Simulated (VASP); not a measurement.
# Si17O32 (a cell with a defect) in VASP: single point with PBEsol

Aim: the single point of Si17O32 (a cell with a defect) with PBEsol.

Program: VASP 6.6.1. These are calculated values, not measurements. Logs are shortened: lines on timing, memory, paths and dates and some standing lists are left out, and cuts for length are marked.

## 1. The cell of the first run

The cell holds a defect, 49 atoms: a = 10.090 Å, b = 8.667 Å, c = 8.320 Å, α = 90.00°, β = 88.35°, γ = 90.00°.

## 2. Single point, PBEsol

Input file INCAR:

```
ALGO     = Normal         # electronic algorithm
EDIFF    = 1E-6           # SCF threshold, eV
ENCUT    = 520            # plane-wave cutoff, eV
GGA      = PS             # functional
GGA_COMPAT= False        
ISIF     = 2              # what is computed and relaxed
ISMEAR   = 0              # smearing method
KPAR     = 2            
LASPH    = True           # aspherical terms in the spheres
LCHARG   = False          # write CHGCAR
LREAL    = Auto         
LWAVE    = False          # write WAVECAR
NBANDS   = 160            # bands
NCORE    = 2            
NELM     = 120            # most SCF steps
PREC     = Accurate       # precision mode
SIGMA    = 0.02           # smearing width, eV
```

Input file KPOINTS:

```
k-points
0
Gamma
  2 2 2
```

Input file POSCAR:

```
Si17O32
1.0
  -10.0895850000      0.0000000000      0.0000000000
    0.0000000000     -8.6670390000      0.0000000000
   -0.2390190000      0.0000000000      8.3166190000
Si O
17 32
Direct
    0.4405054259      0.6871335181      0.7340088562
    0.4536666264      0.3575049103      0.8447864451
    0.4427298985      0.2856919185      0.2162048063
    0.4393577782      0.5994663229      0.3832178677
    0.1988620505      0.2139526544      0.7097487573
    0.2067109053      0.8810213038      0.8606669369
    0.2398851159      0.8060481786      0.2306332658
    0.1990533531      0.1254556487      0.3433838919
    0.9648772147      0.7014484416      0.7047152214
    0.9440881165      0.3682857548      0.8299662399
    0.9615061165      0.3044157295      0.2044578452
    0.9994442651      0.6444050846      0.3283593970
    0.7018296581      0.1875671726      0.7078726343
    0.7113493237      0.8528818204      0.8093563021
    0.7605861770      0.8050696437      0.1831156387
    0.7053269500      0.1340327417      0.3327383399
    0.6665982264      0.5505422325      0.4123209203
    0.4366858130      0.2865675348      0.0229578871
    0.3823671221      0.4424035706      0.2957774067
    0.6830123237      0.6520182960      0.2421527306
    0.3793685075      0.6235173281      0.5677506689
    0.5997846526      0.3226657916      0.7659506826
    0.5939871401      0.7504747584      0.7279725090
    0.4325477397      0.5432405462      0.8598555495
    0.5977914378      0.2565812846      0.2616046256
    0.2265301914      0.8756052673      0.0519974523
    0.1780259812      0.9395837494      0.3498664541
    0.3532982895      0.1442680713      0.2844622316
    0.1707448969      0.1918366815      0.5216273584
    0.3499841585      0.8331608984      0.7843647761
    0.3488999064      0.2752951729      0.7285978833
    0.1723609279      0.0555894579      0.8083197030
    0.3880047059      0.7491725836      0.2764321655
    0.9244555519      0.3261613338      0.0183003454
    0.9496401097      0.4710454170      0.2910287221
    0.1471902548      0.6542211244      0.2492036728
    1.0090006536      0.6661264591      0.5206119217
    0.0983803842      0.3449999475      0.7779287472
    0.0893028534      0.7673819167      0.8037238450
    0.9086308941      0.5478313874      0.7964486530
    0.1046411745      0.2200684686      0.2214885640
    0.7472956825      0.8043627126     -0.0094566073
    0.6928662406      0.9607084957      0.2595114673
    0.8531283268      0.1927291431      0.2901578153
    0.6800182889      0.1318293364      0.5250489412
    0.8450766441      0.8272769974      0.6990756701
    0.8509816852      0.2533166171      0.7278959154
    0.6731735657      0.0347395460      0.8168475675
    0.9113318928      0.7805848110      0.2454256952
```

Potentials or basis: VASP PAW PBE potentials, release 64 (Si, O).

On the command line:

```bash
cat potpaw_PBE.64/Si/POTCAR potpaw_PBE.64/O/POTCAR > POTCAR
mpirun -np 4 vasp_std > vasp.out
```

OUTCAR:

```text
EDIFF = 1E-6
   ENCUT = 520
   GGA = PS
   ISIF = 2
   ISMEAR = 0
   LASPH = True
   LREAL = Auto
   NELM = 120
   PREC = Accurate

 ion  position               nearest neighbor table
   1  0.441  0.687  0.734-  30 1.61  21 1.63  24 1.63  23 1.64   2 3.01   4 3.02   6 3.06
   2  0.454  0.358  0.845-  18 1.61  31 1.62  22 1.62  24 1.63   1 3.01  13 3.09   5 3.10
   3  0.443  0.286  0.216-  18 1.61  28 1.62  19 1.62  25 1.64   8 2.99   4 3.05  16 3.14
   4  0.439  0.599  0.383-  21 1.65  19 1.65  33 1.66  17 2.35   7 3.00   1 3.02   3 3.05
   5  0.199  0.214  0.710-  29 1.61  38 1.61  31 1.62  32 1.62  10 3.04   2 3.10   8 3.14   6 3.15

   6  0.207  0.881  0.861-  26 1.61  32 1.61  30 1.62  39 1.62   1 3.06   5 3.15
   7  0.240  0.806  0.231-  26 1.61  36 1.62  33 1.63  27 1.64  12 2.90   8 2.95   4 3.00
   8  0.199  0.125  0.343-  29 1.61  27 1.63  28 1.63  41 1.63   7 2.95   3 2.99  11 3.11   5 3.14

   9  0.965  0.701  0.705-  37 1.61  39 1.62  40 1.63  46 1.63  14 2.98  10 3.07
  10  0.944  0.368  0.830-  34 1.62  38 1.62  40 1.62  47 1.63   5 3.04   9 3.07  13 3.10
  11  0.962  0.304  0.204-  44 1.61  34 1.61  35 1.62  41 1.63   8 3.11  16 3.14  12 3.15
  12  0.999  0.644  0.328-  36 1.61  37 1.62  35 1.62  49 1.64   7 2.90  15 3.06  11 3.15
  13  0.702  0.188  0.708-  45 1.62  47 1.62  22 1.62  48 1.63  14 3.02   2 3.09  10 3.10
  14  0.711  0.853  0.809-  42 1.62  48 1.62  46 1.62  23 1.64   9 2.98  13 3.02
  15  0.761  0.805  0.183-  20 1.61  42 1.61  43 1.63  49 1.63  17 3.05  12 3.06
  16  0.705  0.134  0.333-  44 1.61  45 1.61  43 1.63  25 1.64   3 3.14  11 3.14
  17  0.667  0.551  0.412-  20 1.67   4 2.35  15 3.05
  18  0.437  0.287  0.023-   2 1.61   3 1.61
  19  0.382  0.442  0.296-   3 1.62   4 1.65
  20  0.683  0.652  0.242-  15 1.61  17 1.67
  21  0.379  0.624  0.568-   1 1.63   4 1.65
  22  0.600  0.323  0.766-  13 1.62   2 1.62
  23  0.594  0.750  0.728-  14 1.64   1 1.64
[... 24 lines left out ...]
  48  0.673  0.035  0.817-  14 1.62  13 1.63
  49  0.911  0.781  0.245-  15 1.63  12 1.64

  LATTYP: Found a simple monoclinic cell.
 ALAT       =     8.3200529850
 B/A-ratio  =     1.0417047843
 C/A-ratio  =     1.2126827820
 COS(beta)  =    -0.0287280622

  Lattice vectors:

 A1 = (  -0.2390190000,   0.0000000000,   8.3166190000)
 A2 = (   0.0000000000,  -8.6670390000,   0.0000000000)
 A3 = (  10.0895850000,   0.0000000000,   0.0000000000)

Analysis of symmetry for initial positions (statically):
=====================================================================
 Subroutine PRICEL returns:
 Original cell was already a primitive cell.

 Routine SETGRP: Setting up the symmetry group for a
 simple monoclinic supercell.

 Subroutine GETGRP returns: Found  1 space group operations
 (whereof  1 operations were pure point group operations)
 out of a pool of  4 trial point group operations.

The static configuration has the point symmetry C_1 .

Analysis of symmetry for dynamics (positions and initial velocities):
=====================================================================
 Subroutine PRICEL returns:
 Original cell was already a primitive cell.

 Routine SETGRP: Setting up the symmetry group for a
 simple monoclinic supercell.

 Subroutine GETGRP returns: Found  1 space group operations
 (whereof  1 operations were pure point group operations)
 out of a pool of  4 trial point group operations.

The dynamic configuration has the point symmetry C_1 .

 Subroutine INISYM returns: Found  1 space group operations
 (whereof  1 operations are pure point group operations),
 and found     1 'primitive' translations

----------------------------------------------------------------------------------------

                                     Primitive cell

  volume of cell :     727.2619

  direct lattice vectors                    reciprocal lattice vectors
   -10.089585000  0.000000000  0.000000000    -0.099112104  0.000000000 -0.002848474
     0.000000000 -8.667039000  0.000000000     0.000000000 -0.115379658  0.000000000
    -0.239019000  0.000000000  8.316619000     0.000000000  0.000000000  0.120241170

  length of vectors
    10.089585000  8.667039000  8.320052985     0.099153028  0.115379658  0.120241170

  position of ions in fractional coordinates (direct lattice)
     0.440505426  0.687133518  0.734008856
[... 113 lines left out ...]
     0.000000000 -0.057689829  0.000000000     0.000000000  0.500000000  0.000000000
     0.000000000  0.000000000  0.060120585     0.000000000  0.000000000  0.500000000

  Length of vectors
     0.049576514  0.057689829  0.060120585

  Shift w.r.t. Gamma in fractional coordinates (k-lattice)
     0.000000000  0.000000000  0.000000000

 Subroutine IBZKPT returns following result:
 ===========================================

 Found      8 irreducible k-points:

 Following reciprocal coordinates:
            Coordinates               Weight
  0.000000  0.000000  0.000000      1.000000
  0.500000  0.000000  0.000000      1.000000
  0.000000  0.500000  0.000000      1.000000
  0.500000  0.500000  0.000000      1.000000
  0.000000  0.000000  0.500000      1.000000
  0.500000  0.000000  0.500000      1.000000
  0.000000  0.500000  0.500000      1.000000
  0.500000  0.500000  0.500000      1.000000
   k-points           NKPTS =      8   k-points in BZ     NKDIM =      8   number of bands    NBANDS=    160
   number of dos      NEDOS =    301   number of ions     NIONS =     49
   total plane-waves  NPLWV = 327680
   dimension x,y,z NGX =    80 NGY =   64 NGZ =   64
   dimension x,y,z NGXF=   160 NGYF=  128 NGZF=  128
   ions per type =              17  32
   NGX,Y,Z   is equivalent  to a cutoff of  13.18, 12.28, 12.79 a.u.
   NGXF,Y,Z  is equivalent  to a cutoff of  26.36, 24.55, 25.58 a.u.
 SYSTEM =  unknown system
   PREC   = accura    normal or accurate (medium, high low for compatibility)
   ISTART =      0    job   : 0-new  1-cont  2-samecut
   ICHARG =      2    charge: 1-file 2-atom 10-const
   ISPIN  =      1    spin polarized calculation?
   LNONCOLLINEAR =      F non collinear calculations
   LSORBIT =      F    spin-orbit coupling
   LASPH  =      T    aspherical Exc in radial PAW
   ENCUT  =  520.0 eV  38.22 Ry    6.18 a.u.  18.76 16.11 15.47*2*pi/ulx,y,z
   NELM   =    120;   NELMIN=  2; NELMDL= -5     # of ELM steps
   EDIFF  = 0.1E-05   stopping-criterion for ELM
   LREAL  =      T    real-space projection
   EDIFFG = 0.1E-04   stopping-criterion for IOM
   NSW    =      0    number of steps for IOM
   IBRION =     -1    ionic relax: 0-MD 1-quasi-New 2-CG
   NFREE  =      0    steps in history (QN), initial steepest desc. (CG)
   ISIF   =      2    stress and relaxation
   ISYM   =      2    0-nonsym 1-usesym 2-fastsym
   POTIM  = 0.5000    time-step for ionic-motion
   TEBEG  =    0.0;   TEEND  =   0.0 temperature during run
   PSTRESS=    0.0 pullay stress
   NELECT =     260.0000    total number of electrons
   NUPDOWN=      -1.0000    fix difference up-down
   EMIN   =  10.00;   EMAX   =-10.00  energy-range for DOS
   EFERMI =   0.00;   METHOD = LEGACY
   ISMEAR =     0;   SIGMA  =   0.02  broadening in eV -4-tet -1-fermi 0-gaus
   EFERMI_NEDOS =   21; number of points for ismear=-14 and -15
   IALGO  =     38    algorithm
   IMIX   =      4    mixing-type and parameters
     AMIX     =   0.40;   BMIX     =  1.00
     AMIX_MAG =   1.60;   BMIX_MAG =  1.00
  volume/ion in A,a.u.               =      14.84       100.16
  Fermi-wavevector in a.u.,A,eV,Ry     =   1.161901  2.195674 18.368044  1.350013
  Thomas-Fermi vector in A             =   2.298468
   LORBIT       =      0    0 simple, 1 ext, 2 COOP (PROOUT), +10 PAW based schemes
   GGA     = PS    functional components
   LHFCALC =     F    Hartree Fock is set to
   AEXX    =    0.0000 exact exchange contribution
   IVDW    =     0    specifies the selected vdW correction
   LEPSILON=     F    determine dielectric tensor
   LRPA    =     F    only Hartree local field effects (RPA)
 non-spin polarized calculation
 Gauss-broadening in eV      SIGMA  =   0.02
  energy-cutoff  :      520.00
  volume of cell :      727.26
 maximum number of plane-waves:     19628
 NGX is ok and might be reduce to    80

 number of electron     259.9999981 magnetization

 Free energy of the ion-electron system (eV)
  ---------------------------------------------------
  ext. energy  EPLUGINS =         0.00000000
  ---------------------------------------------------
  free energy    TOTEN  =      -396.32692688 eV

  energy without entropy =     -396.32692688  energy(sigma->0) =     -396.32692688

 E-fermi :   2.7175     XC(G=0):  -8.4784

 val. band max:        2.5941331715   @ k =   0.0000   0.5000   0.0000
 cond. band min:       4.2567592835   @ k =   0.0000   0.5000   0.0000
 fundamental gap:      1.6626261120
 Fermi energy:         2.7175217268

 k-point     1 :       0.0000    0.0000    0.0000
  band No.  band energies     occupation
      1     -19.3530      2.00000
      2     -18.9547      2.00000
      3     -18.9516      2.00000
      4     -18.9304      2.00000
      5     -18.8146      2.00000
      6     -18.4993      2.00000
[... 1149 lines left out ...]
    141       8.3352      0.00000
    142       8.4932      0.00000
 [bands above 142 left out]

------------------------ aborting loop because EDIFF is reached ----------------------------------------

  FORCE on cell =-STRESS in cart. coord.  units (eV):
  Direction    XX          YY          ZZ          XY          YZ          ZX
  --------------------------------------------------------------------------------------
  -------------------------------------------------------------------------------------
  Total        5.8765922     -1.8379967      4.4949102      4.9355194      1.8246913      9.3541044
  in kB       12.9462883     -4.0491555      9.9024064     10.8730801      4.0198434     20.6073398
  external PRESSURE =       6.2665131 kB  Pullay stress =       0.0000000 kB

 VOLUME and BASIS-vectors are now :
 -----------------------------------------------------------------------------
  energy-cutoff  :      520.00
  volume of cell :      727.26
      direct lattice vectors                 reciprocal lattice vectors
   -10.089585000  0.000000000  0.000000000    -0.099112104  0.000000000 -0.002848474
     0.000000000 -8.667039000  0.000000000     0.000000000 -0.115379658  0.000000000
    -0.239019000  0.000000000  8.316619000     0.000000000  0.000000000  0.120241170

 POSITION                                       TOTAL-FORCE (eV/Angst)
 -----------------------------------------------------------------------------------
     -4.61996     -5.95541      6.10447        -0.004702     -0.014854      0.004340
     -4.77923     -3.09851      7.02577        -0.002631      0.004894      0.008492
     -4.51864     -2.47610      1.79809        -0.022372      0.012777     -0.033552
     -4.52453     -5.19560      3.18708        -0.038533      0.003279     -0.014273
     -2.17608     -1.85434      5.90271         0.000752     -0.007219     -0.017675
     -2.29134     -7.63585      7.15784         0.015941     -0.018969      0.021003
[... 41 lines left out ...]
     -6.98728     -0.30109      6.79341         0.009509     -0.008599      0.023276
     -9.25362     -6.76536      2.04111        -0.011270     -0.005154      0.008906
 -----------------------------------------------------------------------------------
    total drift:                               -0.000309     -0.035677     -0.012104

  FREE ENERGIE OF THE ION-ELECTRON SYSTEM (eV)
  ---------------------------------------------------
  free  energy   TOTEN  =      -396.3269268768 eV

  energy  without entropy=     -396.3269268768  energy(sigma->0) =     -396.32692688
```

It took 4 min on 4 MPI ranks of Intel Xeon 6975P-C (Granite Rapids), shared host; peak memory 0.6 GiB.

Results:

```yaml
Free_energy: -396.3269 eV
Pressure: 0.6 GPa
Largest_force: 0.074 eV/Å
Band_gap_on_the_k_mesh: 1.66 eV
```

Forces on the atoms (eV/Å):
```
Si  -0.005 -0.015  0.004
Si  -0.003  0.005  0.008
Si  -0.022  0.013 -0.034
Si  -0.039  0.003 -0.014
Si   0.001 -0.007 -0.018
Si   0.016 -0.019  0.021
Si  -0.024 -0.015 -0.035
Si   0.020 -0.013  0.010
Si  -0.025 -0.013  0.000
Si   0.014 -0.008  0.014
Si   0.005  0.009 -0.004
Si  -0.001  0.013  0.025
Si   0.005 -0.005 -0.011
Si   0.018  0.017  0.000
Si   0.020 -0.033 -0.041
Si   0.017  0.007  0.001
Si   0.007  0.053  0.051
O   -0.005 -0.009  0.002
O    0.012 -0.019  0.007
O    0.019  0.029 -0.006
O    0.028  0.007  0.003
O   -0.011 -0.008 -0.006
O    0.000  0.003 -0.001
O    0.007  0.000  0.022
O   -0.012 -0.002  0.007
O    0.002  0.005  0.007
O    0.025  0.017  0.021
O   -0.003  0.032  0.006
O   -0.002  0.003 -0.003
O   -0.004 -0.028 -0.002
O   -0.008  0.003 -0.004
O    0.005 -0.005 -0.003
O   -0.040 -0.003  0.001
O    0.001  0.003 -0.006
O    0.010 -0.006  0.003
O   -0.013  0.037 -0.022
O    0.002  0.008 -0.015
O   -0.002 -0.020  0.011
O   -0.005 -0.001 -0.002
O    0.020 -0.003  0.006
O   -0.011  0.001 -0.009
O   -0.007 -0.008 -0.006
O    0.001  0.007 -0.005
O    0.002  0.003  0.000
O    0.008 -0.001  0.009
O   -0.009 -0.020 -0.018
O   -0.010 -0.003 -0.006
O    0.010 -0.009  0.023
O   -0.011 -0.005  0.009
```

Stress tensor (GPa, compression positive):
```
 1.29  1.09  2.06
 1.09 -0.40  0.40
 2.06  0.40  0.99
```

Caveat: the PAW data sets were made with another functional, which shifts forces and pressure a little.
